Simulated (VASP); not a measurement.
The system is MgZn3O4.

```
CELL_PARAMETERS angstrom
3.20813 -4.55564 0.00000
3.20813 4.55564 0.00000
0.00000 0.00000 3.24357
ATOMIC_POSITIONS crystal
Mg 0.50000 0.50000 0.00000
Zn 0.00000 0.50000 0.50000
Zn 0.50000 0.00000 0.50000
Zn 0.00000 0.00000 0.00000
O 0.24944 0.75056 0.00000
O 0.74853 0.74853 0.50000
O 0.25147 0.25147 0.50000
O 0.75056 0.24944 0.00000
```

```yaml
Program: VASP 6.6.1
Task: relaxation of cell and atoms
Functional: PBEsol
Potentials_or_basis: VASP PAW PBE potentials, release 64 (Mg, Zn, O)
Cutoff: 600 eV
k_mesh: 4 × 4 × 6
Occupations: fermi-dirac, width 0.03 eV
Spin: no spin polarisation
```

At the start: pressure -23.5 GPa; volume 11.85 Å³/atom.

Where does the relaxation end?

Over 8 steps the energy falls by 196.5 meV/atom and the volume is 9.65 Å³/atom (-18.6 %); space group Cmmm (No. 65, to 0.1 Å) before and after.

Step by step:
| step | energy change (eV) | largest force (eV/Å) | pressure (GPa) | volume (Å³) |
| --- | --- | --- | --- | --- |
| 1 | 0.0000 | 0.1004 | -23.53 | 94.81 |
| 2 | -1.4113 | 0.3588 | 11.98 | 72.88 |
| 3 | -1.5639 | 0.2759 | 0.05 | 77.18 |
| 4 | -1.5714 | 0.0708 | 0.05 | 77.14 |
| 5 | -1.5721 | 0.0124 | 0.06 | 77.13 |
| 6 | -1.5721 | 0.0136 | 0.06 | 77.13 |
| 7 | -1.5721 | 0.0109 | -0.04 | 77.17 |
| 8 | -1.5721 | 0.0099 | -0.09 | 77.19 |

Final structure:
```xyz
8
Lattice="3.0081 -4.2524 0.0000 3.0081 4.2524 0.0000 0.0000 0.0000 3.0174" Properties=species:S:1:pos:R:3 pbc="T T T"
Mg    3.0081    0.0000    0.0000
Zn    1.5041    2.1262    1.5087
Zn    1.5041   -2.1262    1.5087
Zn    0.0000    0.0000    0.0000
O     3.0081    2.1144    0.0000
O     4.4830    0.0000    1.5087
O     1.5332    0.0000    1.5087
O     3.0081   -2.1144    0.0000
```

Caveat: the volume moved by over 15 % at a fixed basis, so the end points are rough; the PAW data sets were made with another functional, which shifts forces and pressure a little.

Cost: the PBEsol cell relaxation behind this (8 atoms in its input) took 12 min of wall time on one MPI rank of virtual AMD Turin. Command: `mpirun -np 1 vasp_std > vasp.out`. The host was shared with other jobs.
